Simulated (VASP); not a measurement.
Input of a VASP 6.6.1 run:

Contents of INCAR:

```
ALGO = Normal
EDIFF = 1E-6
ENCUT = 500
GGA = PE
GGA_COMPAT = F
ISIF = 2
ISMEAR = 0
ISPIN = 2
LASPH = T
LCHARG = F
LMAXMIX = 4
LORBIT = 11
LREAL = F
LWAVE = F
MAGMOM = 0 0 0 0 0 1
NBANDS = 30
NELM = 200
PREC = Accurate
SIGMA = 0.1
```

KPOINTS

```
k-points
0
Gamma
  4 4 4
```

File POSCAR:

```
Si5Mo
1.0
    0.0000000000      3.4880984611      3.4880984611
    3.4880984611      0.0000000000      3.4880984611
    3.4880984611      3.4880984611      0.0000000000
Si Mo
5 1
Direct
    0.7500000000      0.7500000000      0.7500000000
    0.3749592507      0.3749592507      0.8751222479
    0.3749592507      0.8751222479      0.3749592507
    0.3749592507      0.3749592507      0.3749592507
    0.8751222479      0.3749592507      0.3749592507
    0.0000000000      0.0000000000      0.0000000000
```

Potentials or basis: VASP PAW PBE potentials, release 64 (Si, Mo_sv).

Run with:

```sh
$ cat potpaw_PBE.64/Si/POTCAR potpaw_PBE.64/Mo_sv/POTCAR > POTCAR
$ mpirun -np 1 vasp_std > vasp.out
```

Question: What does it give for the net moment?

Answer: 0.00 μB per cell.

Question: Estimate the band gap on the k mesh.

Answer: Zero (filled and empty bands overlap).

Question: Estimate the pressure.

Answer: 0.0 GPa.

Question: Estimate the largest force.

Answer: 0.016 eV/Å.

Forces in eV/Å, atoms in the order of the input:
```
Si   0.000  0.000  0.000
Si  -0.009 -0.009  0.009
Si  -0.009  0.009 -0.009
Si   0.009  0.009  0.009
Si   0.009 -0.009 -0.009
Mo   0.000  0.000  0.000
```

Caveat: the k points lie up to 0.39 Å⁻¹ apart, too coarse for converged energies and pressures of a metal.

The PBE single point behind this (6 atoms in its input) took 54 s (wall time) on one MPI rank of Intel Xeon 8481C. The host was shared, so the time is rough.
